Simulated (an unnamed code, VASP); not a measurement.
## Sc: VASP beside the unnamed code

```
Sc
1.0
     6.43628    3.71599    1.11378
    -6.43628    3.71599    1.11378
     0.00000   -7.43198    1.11378
Sc
6
Cartesian
  1.7211 2.1395 0.8906
  -2.7134 0.4207 0.8906
  0.9924 -2.5603 0.8906
  -1.7211 -2.1395 2.4508
  2.7134 -0.4207 2.4508
  -0.9924 2.5603 2.4508
```

Alike in both runs: functional PBE; k mesh 6 × 6 × 6; occupations gaussian, width 0.1 eV; no spin polarisation.

The unnamed code relaxed the structure, and its values are those at the end. VASP's run is a single point on that final structure, the one shown.

|  | VASP | unnamed code |
| --- | --- | --- |
| version | VASP 6.6.1 | unnamed code |
| potentials or method | VASP PAW PBE potentials, release 64 (Sc_sv) | scalar-relativistic, plane waves, PAW |
| plane-wave cutoff (eV) | 520 | 420 |
| valence electrons in the cell | 66 | 66 |

|  | VASP | unnamed code | unnamed code less VASP |
| --- | --- | --- | --- |
| gap on the k mesh at the Fermi level (eV) | none | none | - |
| pressure (GPa) | 0.2 | 0.1 | -0.04 |
| rms of the force components (eV/Å) | 0.017 | 0.018 | +0.0012 |

A gap of «none» marks a metal or a gap that the smearing closes.
